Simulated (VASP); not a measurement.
Here is a VASP 6.6.1 calculation.

The input INCAR:

```
  PREC = Accurate
  ENCUT = 600
  EDIFF = 1E-7
  ISMEAR = 0
  SIGMA = 0.02
  LREAL = Auto
  LASPH = True
  NELM = 60
  ALGO = Normal
  ISIF = 4
  LWAVE = False
  LCHARG = False
  GGA = PE
  IBRION = 2
  NSW = 50
  EDIFFG = -0.01
  LUSENCCL = False
```

The input KPOINTS:

```
regular mesh
0
Gamma
  12 12 1
```

POSCAR

```
ZnS
1.0
    3.8094110564      0.0000000000      0.0000000000
   -1.9047055282      3.2990467483      0.0000000000
    0.0000000000      0.0000000000     31.1313372795
Zn S
10 10
Direct
    0.0000000000      0.0000000000      0.5999058425
    0.6666666667      0.3333333333      0.2001072080
    0.6666666667      0.3333333333      0.7999338790
    0.3333333333      0.6666666667      0.6998481914
    0.0000000000      0.0000000000      0.3000572848
    0.0000000000      0.0000000000      0.0000852886
    0.3333333333      0.6666666667      0.9000222922
    0.6666666667      0.3333333333      0.4999563038
    0.3333333333      0.6666666667      0.1001806748
    0.3333333333      0.6666666667      0.4000067563
    0.0000000000      0.0000000000      0.0751691226
    0.0000000000      0.0000000000      0.6748624281
    0.3333333333      0.6666666667      0.9749607642
    0.3333333333      0.6666666667      0.4749645709
    0.6666666667      0.3333333333      0.5749143706
    0.3333333333      0.6666666667      0.7748056180
    0.6666666667      0.3333333333      0.2750663361
    0.3333333333      0.6666666667      0.1751194241
    0.0000000000      0.0000000000      0.3750148818
    0.6666666667      0.3333333333      0.8750177322
```

Potentials or basis: VASP PAW PBE potentials, release 64 (Zn, S).

The run is started by

```sh
$ cat potpaw_PBE.64/Zn/POTCAR potpaw_PBE.64/S/POTCAR > POTCAR
$ mpirun -np 1 vasp_std > vasp.out
```

Question: Estimate the band gap on the k mesh.

Answer: 2.16 eV.

Final structure:
```
CELL_PARAMETERS angstrom
3.80941 0.00000 0.00000
-1.90471 3.29905 0.00000
0.00000 0.00000 31.13134
ATOMIC_POSITIONS crystal
Zn 0.00000 0.00000 0.59991
Zn 0.66667 0.33333 0.20011
Zn 0.66667 0.33333 0.79993
Zn 0.33333 0.66667 0.69985
Zn 0.00000 0.00000 0.30006
Zn 0.00000 0.00000 0.00009
Zn 0.33333 0.66667 0.90002
Zn 0.66667 0.33333 0.49996
Zn 0.33333 0.66667 0.10018
Zn 0.33333 0.66667 0.40001
S 0.00000 0.00000 0.07517
S 0.00000 0.00000 0.67486
S 0.33333 0.66667 0.97496
S 0.33333 0.66667 0.47496
S 0.66667 0.33333 0.57491
S 0.33333 0.66667 0.77481
S 0.66667 0.33333 0.27507
S 0.33333 0.66667 0.17512
S 0.00000 0.00000 0.37501
S 0.66667 0.33333 0.87502
```

Caveat: the relaxation stopped at its first step, so nothing moved. A k mesh can miss the band edges.

Timing: the PBE cell relaxation behind this (20 atoms in its input) took 9.8 min on one NVIDIA H100 GPU, with one MPI rank of AMD EPYC 7R13 (Zen 3). The host and GPU were shared, so the time is rough.
